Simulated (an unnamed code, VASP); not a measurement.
## One calculation of Bi2Te3, two programs

The input INCAR:

```
PREC = Accurate
ENCUT = 520
EDIFF = 1E-8
ISMEAR = 0
SIGMA = 0.01
LREAL = False
LASPH = True
NELM = 100
ALGO = Normal
ISIF = 2
LWAVE = False
LCHARG = False
GGA = PS
LEFG = True
NBANDS = 32
KPAR = 4
```

File KPOINTS:

```
regular mesh
0
Gamma
  12 12 12
```

File POSCAR:

```
Bi2Te3
1.0
    2.1901716226      1.2644961759     10.1081550181
   -2.1901716226      1.2644961759     10.1081550181
    0.0000000000     -2.5289923518     10.1081550181
Bi Te
2 3
Direct
    0.3998211628      0.3998211628      0.3998211628
    0.6001788372      0.6001788372      0.6001788372
    0.0000000000      0.0000000000      0.0000000000
    0.2100113902      0.2100113902      0.2100113902
    0.7899886098      0.7899886098      0.7899886098
```

Input for the unnamed code:

```yaml
crystal:
  lattice:
    - [2.1901716226, 1.2644961759, 10.1081550181]
    - [-2.1901716226, 1.2644961759, 10.1081550181]
    - [0.0, -2.5289923518, 10.1081550181]
  atoms:
    - { symbol: Bi, position: [0.3998211628, 0.3998211628, 0.3998211628] }
    - { symbol: Bi, position: [0.6001788372, 0.6001788372, 0.6001788372] }
    - { symbol: Te, position: [0.0, 0.0, 0.0] }
    - { symbol: Te, position: [0.2100113902, 0.2100113902, 0.2100113902] }
    - { symbol: Te, position: [0.7899886098, 0.7899886098, 0.7899886098] }
basis:
  ecutwfc: 420
kpoints:
  mp_grid: { grid: [12, 12, 12] }
hamiltonian:
  xc: pbesol
scf:
  occupations: { method: gaussian, width: 0.01 }
output:
  forces: true
  stress: true
  eigenvalues: true
  efg: {}
checkpoint:
  read: start.run
  write: ck
  compress: false
  write_wavefunctions: false
  write_every: 100000
```

Alike in both runs: task electric field gradients; functional PBEsol; k mesh 12 × 12 × 12; occupations gaussian, width 0.01 eV; no spin polarisation.

|  | VASP | unnamed code |
| --- | --- | --- |
| version | VASP 6.6.1 | unnamed code |
| potentials or method | VASP PAW PBE potentials, release 64 (Bi_d, Te) | scalar-relativistic, plane waves, PAW |
| plane-wave cutoff (eV) | 520 | 420 |
| valence electrons in the cell | 48 | 78 |

|  | VASP | unnamed code | unnamed code less VASP |
| --- | --- | --- | --- |
| gap on the k mesh at the Fermi level (eV) | 0.21 | 0.22 | +0.011 |
| least direct gap on the mesh (eV) | 0.21 | 0.22 | +0.011 |
| pressure (GPa) | 0.0 | 0.0 | -0.02 |
| rms of the force components (eV/Å) | 0.007 | 0.000 | -0.0072 |
| size of Vzz on the site where it differs most (V/Å²) | 86.3 | 91.4 | +5.02 |

VASP's potentials were made for PBE, not for PBEsol. Atom by atom the forces differ by 0.007 eV/Å (rms over components). VASP's potentials hold 48 valence electrons a cell and the unnamed code's 78, so a difference there can come from the potentials and not from the codes.

Neither program's run includes spin-orbit coupling.

Time and hardware:

- unnamed code: 64 s of wall time on 2 threads of an Intel Xeon Platinum 8259CL (Skylake/Cascade Lake), started by `dft run input.yaml --threads 2 --pin off --max-ram 7168MiB --backend cpu --events-out ev --progress --plain --runs-dir out`.

Each run was timed once on a shared host, so it is rough. A time includes anything else that the run computed. The unnamed code was a development build. These times show the scale of the cost.
